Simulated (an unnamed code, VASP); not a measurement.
Ag: VASP beside the unnamed code

The input POSCAR:

```
Ag
1.0
    2.9235667650      0.0000000000      0.0000000000
   -1.4617833825      2.5318830882      0.0000000000
    0.0000000000      0.0000000000     28.9306388669
Ag
4
Direct
    0.6666666667      0.3333333333      0.5333269436
    0.3333333333      0.6666666667      0.6148536325
    0.0000000000      1.0000000000      0.6951173394
    0.6666666667      0.3333333333      0.7754408880
```

The input INCAR.step1:

```
PREC = Accurate
ENCUT = 440
ISMEAR = 1
SIGMA = 0.1
LREAL = False
LASPH = True
NELM = 120
LDIPOL = True
IDIPOL = 3
DIPOL = 0.5 0.5 0.655
NBANDS = 30
GGA = PE
ALGO = Normal
EDIFF = 1E-5
LWAVE = True
LCHARG = False
GGA_COMPAT = False
NELMDL = -8
```

File INCAR.step2:

```
PREC = Accurate
ENCUT = 440
EDIFF = 1E-6
ISMEAR = 1
SIGMA = 0.1
LREAL = False
LASPH = True
NELM = 120
ALGO = Normal
ISIF = 2
LWAVE = False
LCHARG = False
LDIPOL = True
IDIPOL = 3
DIPOL = 0.5 0.5 0.655
METAGGA = R2SCAN
LMIXTAU = True
LUSE_VDW = True
IVDW_NL = 2
BPARAM = 11.95
CPARAM = 0.0093
NBANDS = 30
ISTART = 1
GGA_COMPAT = False
```

KPOINTS

```
Automatic mesh
0
Gamma
  15 15 1
```

Input for the unnamed code:

```yaml
crystal:
  lattice:
    - [2.923566765, 0.0, 0.0]
    - [-1.4617833825, 2.5318830882, 0.0]
    - [0.0, 0.0, 28.9306388669]
  atoms:
    - { symbol: Ag, position: [0.6666666667, 0.3333333333, 0.5333269436] }
    - { symbol: Ag, position: [0.3333333333, 0.6666666667, 0.6148536325] }
    - { symbol: Ag, position: [0.0, 1.0, 0.6951173394] }
    - { symbol: Ag, position: [0.6666666667, 0.3333333333, 0.775440888] }
basis:
  ecutwfc: 500
kpoints:
  mp_grid: { grid: [15, 15, 1] }
hamiltonian:
  xc: r2scan
  dispersion: rvv10
scf:
  occupations: { method: methfessel_paxton, width: 0.1 }
  n_extra_bands: 7
  max_iter: 160
output:
  forces: true
  eigenvalues: true
  write_density: true
  write_potential: true
  elf: true
  volumetric_format: npy
efield:
  axis: 3
  dipole_correction: true
```

Alike in both runs: task single point; functional r2SCAN; dispersion rVV10; k mesh 15 × 15 × 1; occupations methfessel-paxton of order 1, width 0.1 eV; no spin polarisation.

|  | VASP | unnamed code |
| --- | --- | --- |
| version | VASP 6.6.1 | unnamed code |
| potentials or method | VASP PAW PBE potentials, release 64 (Ag) | scalar-relativistic, plane waves, PAW |
| plane-wave cutoff (eV) | 440 | 500 |
| valence electrons in the cell | 44 | 76 |

```tsv
	VASP	unnamed code	unnamed code less VASP
gap on the k mesh at the Fermi level (eV)	none	none	-
rms of the force components (eV/Å)	0.067	0.071	+0.0039
```

VASP's potentials were made for PBE, not for r2SCAN. Atom by atom the forces differ by 0.009 eV/Å (rms over components). A gap of «none» marks a metal or a gap that the smearing closes. VASP's potentials hold 44 valence electrons a cell and the unnamed code's 76, so a difference there can come from the potentials and not from the codes. The unnamed code's warnings: xc potential rough in thin density.

Cost of the runs:

- unnamed code: 72 s of wall time on 2 threads of an Arm Neoverse N1, started by `dft run input.yaml --threads 2 --pin off --max-ram 5120MiB --backend cpu --events-out ev --progress --plain --runs-dir out`.

Each run was timed once on a shared host, so it is rough. A time includes anything else that the run computed. The unnamed code was a development build.
